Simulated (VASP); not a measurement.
Input of a VASP 6.6.1 run:

INCAR

```
  PREC = Accurate
  ENCUT = 520
  EDIFF = 1E-6
  ISMEAR = 0
  SIGMA = 0.1
  LREAL = False
  LASPH = True
  NELM = 100
  ALGO = Fast
  ISIF = 2
  LWAVE = False
  LCHARG = False
  GGA = PE
  NBANDS = 58
```

The input KPOINTS:

```
regular mesh
0
Gamma
  12 12 2
```

File POSCAR:

```
CoPtO2
1.0
    2.8547899568      0.0000000000      0.0000000000
   -1.4273949784      2.4723206250      0.0000000000
    0.7153301603      0.0000000000     17.8832540069
Co Pt O
3 3 6
Direct
    0.6666666667      0.3333333333      0.8333333333
    0.3333333333      0.6666666667      0.1666666667
    0.0000000000      0.0000000000      0.5000000000
    0.0000000000      0.0000000000      0.0000000000
    0.6666666667      0.3333333333      0.3333333333
    0.3333333333      0.6666666667      0.6666666667
   -0.0092853821     -0.0000432449      0.8876237915
    0.3426187154      0.6667099115      0.7790428752
    0.6573812846      0.3332900885      0.2209571248
    0.0092853821      0.0000432449      0.1123762085
    0.3240479513      0.6666234218      0.5542904581
    0.6759520487      0.3333765782      0.4457095419
```

Potentials or basis: VASP PAW PBE potentials, release 64 (Co, Pt, O).

Launch:

```bash
$ cat potpaw_PBE.64/Co/POTCAR potpaw_PBE.64/Pt/POTCAR potpaw_PBE.64/O/POTCAR > POTCAR
$ mpirun -np 1 vasp_std > vasp.out
```

Task: Estimate the band gap on the k mesh.

Result: Zero (an odd number of electrons rules out a gap without spin polarisation).

Task: Predict the pressure.

Result: 0.4 GPa.

Task: Predict the largest force.

Result: 0.017 eV/Å.

Stress tensor (GPa, compression positive):
```
-0.10  0.27 -3.10
 0.27 -0.08 -0.02
-3.10 -0.02  1.29
```

Caveat: the cell differs from its parent crystal (shear of c along a, cell held: +4.0 %, then relaxed in part); spin-orbit coupling is left out, which moves the levels of the heavy elements; an odd number of electrons without spin polarisation forces a metal; a magnetic or distorted state may lie lower; the run has no spin polarisation; semilocal functionals often make such compounds metallic where correlation or magnetic order opens a gap, which also shifts bond lengths. Spin polarisation is off, so any magnetic state and its effect on volume and gap are missing.

The PBE single point behind this (12 atoms in its input) needed 35 min on one MPI rank of virtual AMD Turin. The host was shared, so the time is rough.
